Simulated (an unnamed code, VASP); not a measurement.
One calculation of Be3ZnTe4, two programs

```
Be Zn Te
1.0
     5.79558    0.00000    0.00000
     0.00000    5.79558    0.00000
     0.00000    0.00000    5.79558
Be Zn Te
3 1 4
Direct
  0.00000 0.50000 0.00000
  0.00000 0.00000 0.50000
  0.50000 0.00000 0.00000
  0.50000 0.50000 0.50000
  0.23935 0.76065 0.76065
  0.23935 0.23935 0.23935
  0.76065 0.76065 0.23935
  0.76065 0.23935 0.76065
```

Alike in both runs: functional PBE; k mesh 6 × 6 × 6; occupations gaussian, width 0.02 eV; no spin polarisation.

The unnamed code relaxed the structure, and its values are those at the end. VASP's run is a single point on that final structure, the one shown.

```csv
,VASP,unnamed code
version,VASP 6.6.1,unnamed code
potentials or method,"VASP PAW PBE potentials, release 64 (Be, Zn, Te), cutoff 520 eV","scalar-relativistic, plane waves, PAW"
valence electrons in the cell,42,82
```

|  | VASP | unnamed code | unnamed code less VASP |
| --- | --- | --- | --- |
| gap on the k mesh at the Fermi level (eV) | 1.87 | 1.88 | +0.010 |
| least direct gap on the mesh (eV) | 1.87 | 1.88 | +0.010 |
| pressure (GPa) | 0.1 | 0.0 | -0.12 |

VASP's potentials hold 42 valence electrons a cell and the unnamed code's 82, so a difference there can come from the potentials and not from the codes.

Neither program's run includes spin-orbit coupling.

Cost of the runs:

- unnamed code: 43 s of wall time on 1 thread of an Intel Xeon 6975P-C (Granite Rapids), started by `dft run input.yaml --threads 1 --pin off --max-ram 2560MiB --backend cpu --events-out ev --progress --plain --runs-dir out`.

Each run was timed once on a host shared with other jobs, which can slow it. The unnamed code's time covers its whole relaxation, of 4 steps. The unnamed code was a development build.
